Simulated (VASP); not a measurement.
Eu, 1 atom in the cell. The structure is cubic, space group Fm-3m (No. 225). The conventional cell has a = 5.556 Å, b = 5.556 Å, c = 5.556 Å, α = 90.00°, β = 90.00°, γ = 90.00°. Eu (site symmetry m-3m) has 12 Eu at 3.93 Å within 5.2 Å. This isn't the form of Eu at room conditions, which is bcc.

| Item | Value |
| --- | --- |
| Program | VASP 6.6.1 |
| Task | electric field gradients |
| Functional | PBE |
| Potentials or basis | VASP PAW PBE potentials, release 64 (Eu) |
| Cutoff | 520 eV |
| k mesh | 12 × 12 × 12 |
| Occupations | fermi-dirac, width 0.03 eV |
| Spin | collinear spin, ferromagnetic start |
| Starting moments | [7.0] μB |
| Dipole correction | no |
| Further INCAR settings | ALGO = Normal; EDIFF = 1e-08; NBANDS = 18 |

Potentials or basis: VASP PAW PBE potentials, release 64 (Eu).

Command:

```console
$ cat potpaw_PBE.64/Eu/POTCAR > POTCAR
$ mpirun -np 1 vasp_std > vasp.out
```

Hardware: 1 thread of Intel(R) Xeon(R) Platinum 8559C (Emerald Rapids), with other jobs on the host.

Task: Estimate the wall time of this run.

Result: It took 110 s on 1 thread of Intel(R) Xeon(R) Platinum 8559C (Emerald Rapids), with other jobs on the host, peak memory 0.26 GiB. Counts: scf iterations 23, k points 72.
